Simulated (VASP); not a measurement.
# Ga (P-1) in VASP: relaxation of cell and atoms with PBE

Aim: the relaxation of cell and atoms of Ga with PBE.

All numbers are computed with VASP 6.6.1; they aren't measurements. Logs are shortened: lines on timing, memory, paths and dates and some standing lists are left out, and cuts for length are marked.

## (1) The cell of the first run

The typed cell holds 4 atoms: a = 2.831 Å, b = 2.904 Å, c = 10.632 Å, α = 94.48°, β = 91.61°, γ = 118.25°.

## (2) Relaxation of cell and atoms, PBE

Contents of INCAR:

```
PREC = Accurate
ENCUT = 600
EDIFF = 1E-7
ISMEAR = 0
SIGMA = 0.1
LREAL = F
LASPH = T
NELM = 100
ALGO = Fast
ISIF = 3
LWAVE = F
LCHARG = F
GGA = PE
IBRION = 2
NSW = 90
EDIFFG = -0.04
```

Contents of KPOINTS:

```
regular mesh
0
Gamma
  8 6 2
```

Contents of POSCAR:

```
Ga
1.0
    2.8313829514      0.0000000000      0.0000000000
   -1.3744442074      2.5579749626      0.0000000000
   -0.2990398875     -1.1034468251     10.5699378340
Ga
4
Direct
    0.1077215300      0.7274698335      0.1258555267
    0.5969392581      0.7173458821      0.6263379592
    0.4030607419      0.2826541179      0.3736620408
    0.8922784700      0.2725301665      0.8741444733
```

Potentials or basis: VASP PAW PBE potentials, release 64 (Ga_d).

On the command line:

```
> cat potpaw_PBE.64/Ga_d/POTCAR > POTCAR
> mpirun -np 1 vasp_std > vasp.out
```

OUTCAR:

```text
PREC = Accurate
   ENCUT = 600
   EDIFF = 1E-7
   ISMEAR = 0
   LREAL = F
   LASPH = T
   NELM = 100
   ISIF = 3
   GGA = PE
   IBRION = 2
   NSW = 90
   EDIFFG = -0.04

 ion  position               nearest neighbor table
   1  0.108  0.727  0.126-   4 2.81   3 2.86
   2  0.597  0.717  0.626-   3 2.80   4 2.86
   3  0.403  0.283  0.374-   2 2.80   1 2.86
   4  0.892  0.273  0.874-   1 2.81   2 2.86

  LATTYP: Found a triclinic cell.
 ALAT       =     2.8313829514
 B/A-ratio  =     1.7385931771
 C/A-ratio  =     4.0984773081
 COS(alpha) =     0.0128435336
 COS(beta)  =     0.2253323644
 COS(gamma) =     0.8543874047

  Lattice vectors:

 A1 = (  -2.8313829514,   0.0000000000,   0.0000000000)
 A2 = (  -4.2058271588,   2.5579749626,   0.0000000000)
 A3 = (  -2.6148376005,  -4.0125031001, -10.5699378340)

Analysis of symmetry for initial positions (statically):
=====================================================================
 Subroutine PRICEL returns:
 Original cell was already a primitive cell.

 Routine SETGRP: Setting up the symmetry group for a
 triclinic supercell.

 Subroutine GETGRP returns: Found  2 space group operations
 (whereof  2 operations were pure point group operations)
 out of a pool of  2 trial point group operations.

The static configuration has the point symmetry S_2 .

Analysis of symmetry for dynamics (positions and initial velocities):
=====================================================================
 Subroutine PRICEL returns:
 Original cell was already a primitive cell.

 Routine SETGRP: Setting up the symmetry group for a
 triclinic supercell.

 Subroutine GETGRP returns: Found  2 space group operations
 (whereof  2 operations were pure point group operations)
 out of a pool of  2 trial point group operations.

The dynamic configuration has the point symmetry S_2 .

 Subroutine INISYM returns: Found  2 space group operations
 (whereof  2 operations are pure point group operations),
 and found     1 'primitive' translations

----------------------------------------------------------------------------------------

                                     Primitive cell

  volume of cell :      76.5539

  direct lattice vectors                    reciprocal lattice vectors
     2.831382951  0.000000000  0.000000000     0.353184298  0.189772034  0.029803349
    -1.374444207  2.557974963  0.000000000     0.000000000  0.390934241  0.040811512
    -0.299039887 -1.103446825 10.569937834     0.000000000  0.000000000  0.094607936

  length of vectors
     2.831382951  2.903847928 10.631585280     0.402045785  0.393058724  0.094607936

  position of ions in fractional coordinates (direct lattice)
     0.107721530  0.727469834  0.125855527
     0.596939258  0.717345882  0.626337959
     0.403060742  0.282654118  0.373662041
     0.892278470  0.272530166  0.874144473

  ion indices of the primitive-cell ions
   primitive index   ion index
                 1           1
                 2           2
                 3           3
                 4           4

----------------------------------------------------------------------------------------

 KPOINTS: regular mesh

Automatic generation of k-mesh.
 Grid dimensions read from file:
 generate k-points for:    8    6    2

 Generating k-lattice:

  Cartesian coordinates                     Fractional coordinates (reciprocal lattice)
     0.044148037  0.023721504  0.003725419     0.125000000  0.000000000  0.000000000
     0.000000000  0.065155707  0.006801919     0.000000000  0.166666667  0.000000000
     0.000000000  0.000000000  0.047303968     0.000000000  0.000000000  0.500000000

  Length of vectors
     0.050255723  0.065509787  0.047303968

  Shift w.r.t. Gamma in fractional coordinates (k-lattice)
     0.000000000  0.000000000  0.000000000

 Subroutine IBZKPT returns following result:
 ===========================================

 Found     52 irreducible k-points:

 Following reciprocal coordinates:
            Coordinates               Weight
  0.000000  0.000000  0.000000      1.000000
  0.125000  0.000000 -0.000000      2.000000
  0.250000  0.000000 -0.000000      2.000000
  0.375000 -0.000000 -0.000000      2.000000
  0.500000  0.000000 -0.000000      1.000000
  0.000000  0.166667 -0.000000      2.000000
[... 16 lines left out ...]
  0.125000  0.500000 -0.000000      2.000000
  0.250000  0.500000 -0.000000      2.000000
 [... further k-points ...]
   k-points           NKPTS =     52   k-points in BZ     NKDIM =     52   number of bands    NBANDS=     31
   number of dos      NEDOS =    301   number of ions     NIONS =      4
   total plane-waves  NPLWV =  51840
   dimension x,y,z NGX =    24 NGY =   24 NGZ =   90
   dimension x,y,z NGXF=    48 NGYF=   48 NGZF=  180
   ions per type =               4
   NGX,Y,Z   is equivalent  to a cutoff of  14.09, 13.74, 14.07 a.u.
   NGXF,Y,Z  is equivalent  to a cutoff of  28.18, 27.48, 28.15 a.u.
 SYSTEM =  unknown system
   PREC   = accura    normal or accurate (medium, high low for compatibility)
   ISTART =      0    job   : 0-new  1-cont  2-samecut
   ICHARG =      2    charge: 1-file 2-atom 10-const
   ISPIN  =      1    spin polarized calculation?
   LNONCOLLINEAR =      F non collinear calculations
   LSORBIT =      F    spin-orbit coupling
   LASPH  =      T    aspherical Exc in radial PAW
   ENCUT  =  600.0 eV  44.10 Ry    6.64 a.u.   5.65  5.80 21.23*2*pi/ulx,y,z
   NELM   =    100;   NELMIN=  2; NELMDL= -5     # of ELM steps
   EDIFF  = 0.1E-06   stopping-criterion for ELM
   LREAL  =      F    real-space projection
   EDIFFG = -.4E-01   stopping-criterion for IOM
   NSW    =     90    number of steps for IOM
   IBRION =      2    ionic relax: 0-MD 1-quasi-New 2-CG
   NFREE  =      1    steps in history (QN), initial steepest desc. (CG)
   ISIF   =      3    stress and relaxation
   ISYM   =      2    0-nonsym 1-usesym 2-fastsym
   POTIM  = 0.5000    time-step for ionic-motion
   TEBEG  =    0.0;   TEEND  =   0.0 temperature during run
   PSTRESS=    0.0 pullay stress
   NELECT =      52.0000    total number of electrons
   NUPDOWN=      -1.0000    fix difference up-down
   EMIN   =  10.00;   EMAX   =-10.00  energy-range for DOS
   EFERMI =   0.00;   METHOD = LEGACY
   ISMEAR =     0;   SIGMA  =   0.10  broadening in eV -4-tet -1-fermi 0-gaus
   EFERMI_NEDOS =   21; number of points for ismear=-14 and -15
   IALGO  =     68    algorithm
   IMIX   =      4    mixing-type and parameters
     AMIX     =   0.40;   BMIX     =  1.00
     AMIX_MAG =   1.60;   BMIX_MAG =  1.00
  volume/ion in A,a.u.               =      19.14       129.15
  Fermi-wavevector in a.u.,A,eV,Ry     =   1.439086  2.719479 28.177248  2.070969
  Thomas-Fermi vector in A             =   2.557981
   LORBIT       =      0    0 simple, 1 ext, 2 COOP (PROOUT), +10 PAW based schemes
   GGA     = PE    functional components
   LHFCALC =     F    Hartree Fock is set to
   AEXX    =    0.0000 exact exchange contribution
   IVDW    =     0    specifies the selected vdW correction
   LEPSILON=     F    determine dielectric tensor
   LRPA    =     F    only Hartree local field effects (RPA)
 conjugate gradient relaxation of ions
 non-spin polarized calculation
 RMM-DIIS sequential band-by-band and
 Gauss-broadening in eV      SIGMA  =   0.10
  energy-cutoff  :      600.00
  volume of cell :       76.55
 maximum number of plane-waves:      2584
   NGX = 11   NGY = 11   NGZ = 43

--------------------------------------- Ionic step        1  -------------------------------------------

 number of electron      52.0000004 magnetization

 Free energy of the ion-electron system (eV)
  ---------------------------------------------------
  ext. energy  EPLUGINS =         0.00000000
  ---------------------------------------------------
  free energy    TOTEN  =       -11.60902258 eV

  energy without entropy =      -11.60034353  energy(sigma->0) =      -11.60468306

------------------------ aborting loop because EDIFF is reached ----------------------------------------

  FORCE on cell =-STRESS in cart. coord.  units (eV):
  Direction    XX          YY          ZZ          XY          YZ          ZX
  --------------------------------------------------------------------------------------
  -------------------------------------------------------------------------------------
  Total       -0.3639473      0.6998356     -0.6494633      0.5932942     -0.3141075     -0.1303187
  in kB       -7.6169606     14.6466835    -13.5924531     12.4169038     -6.5738773     -2.7274075
  external PRESSURE =      -2.1875767 kB  Pullay stress =       0.0000000 kB
[... 213 lines left out ...]
  energy  without entropy=      -11.6661456487  energy(sigma->0) =      -11.66780401

--------------------------------------- Ionic step        7  -------------------------------------------

 number of electron      51.9999997 magnetization

 Free energy of the ion-electron system (eV)
  ---------------------------------------------------
  ext. energy  EPLUGINS =         0.00000000
  ---------------------------------------------------
  free energy    TOTEN  =       -11.67074392 eV

  energy without entropy =      -11.66689273  energy(sigma->0) =      -11.66881833

 E-fermi :   5.3070     XC(G=0): -10.9644

 val. band max:        5.2411510758   @ k =   0.1250   0.3333   0.5000
 cond. band min:       5.3311038373   @ k =   0.5000   0.3333   0.0000
 fundamental gap:      0.0899527615
 Fermi energy:         5.3069812946

 k-point     1 :       0.0000    0.0000    0.0000
  band No.  band energies     occupation
      1      -9.6511      2.00000
      2      -9.5879      2.00000
      3      -9.5662      2.00000
      4      -9.5515      2.00000
      5      -9.5409      2.00000
      6      -9.5404      2.00000
[... 805 lines left out ...]
     30       7.1430      0.00000
     31       8.2405      0.00000

 [... further k-points ...]

------------------------ aborting loop because EDIFF is reached ----------------------------------------

  FORCE on cell =-STRESS in cart. coord.  units (eV):
  Direction    XX          YY          ZZ          XY          YZ          ZX
  --------------------------------------------------------------------------------------
  -------------------------------------------------------------------------------------
  Total        0.0207907      0.0241315      0.0559937     -0.0177997      0.0511849     -0.0465669
  in kB        0.4383485      0.5087844      1.1805631     -0.3752870      1.0791743     -0.9818093
  external PRESSURE =       0.7092320 kB  Pullay stress =       0.0000000 kB
[... 19 lines left out ...]
  FREE ENERGIE OF THE ION-ELECTRON SYSTEM (eV)
  ---------------------------------------------------
  free  energy   TOTEN  =       -11.6707439242 eV

  energy  without entropy=      -11.6668927326  energy(sigma->0) =      -11.66881833

 reached required accuracy - stopping structural energy minimisation
```

It took 11 min on 1 thread of Intel Xeon Platinum 8488C (Sapphire Rapids), shared host; peak memory 0.29 GiB.

What came out:

```yaml
Free_energy: -11.6707 eV
Relaxed_volume: 19.00 Å³/atom
Relaxed_cell: a = 2.766 Å, b = 2.902 Å, c = 10.508 Å, α = 95.36°, β = 93.01°, γ = 114.57°
Space_group_after_relaxing_to_0.1_Å: P-1 (No. 2)
Energy_gained_by_relaxing: 15.4 meV/atom
Ionic_steps: 7
Pressure_after_relaxing: 0.1 GPa
Largest_force_after_relaxing: 0.013 eV/Å
Band_gap_on_the_k_mesh: zero (bands 26 and 27 overlap by 4.78 eV)
```

Forces on the atoms (eV/Å):
```
Ga   0.001 -0.002  0.012
Ga   0.001 -0.002  0.008
Ga  -0.001  0.002 -0.008
Ga  -0.001  0.002 -0.012
```

Stress tensor (GPa, compression positive):
```
 0.04 -0.04 -0.10
-0.04  0.05  0.11
-0.10  0.11  0.12
```

The path:
| step | energy change (eV) | largest force (eV/Å) | pressure (GPa) | volume (Å³) |
| --- | --- | --- | --- | --- |
| 1 | 0.0000 | 0.0386 | -0.22 | 76.55 |
| 2 | -0.0249 | 0.0296 | -0.12 | 76.25 |
| 3 | -0.0419 | 0.0174 | 0.63 | 75.23 |
| 4 | -0.0497 | 0.0315 | 0.29 | 75.66 |
| 5 | -0.0603 | 0.0161 | 0.19 | 75.78 |
| 6 | -0.0604 | 0.0133 | 0.18 | 75.80 |
| 7 | -0.0617 | 0.0125 | 0.07 | 75.99 |

Final structure:
```
Ga
1.0
     2.76479    0.07311   -0.02666
    -1.27649    2.60667   -0.01197
    -0.41928   -1.25032   10.42481
Ga
4
Direct
  0.10859 0.72846 0.12662
  0.59779 0.71834 0.62707
  0.40221 0.28166 0.37293
  0.89141 0.27154 0.87338
```

Caveat: the k points lie up to 0.39 Å⁻¹ apart in the final cell, too coarse for converged energies and pressures of a metal.

The gap in the log of VASP goes by the Fermi energy; the results here count the filled bands.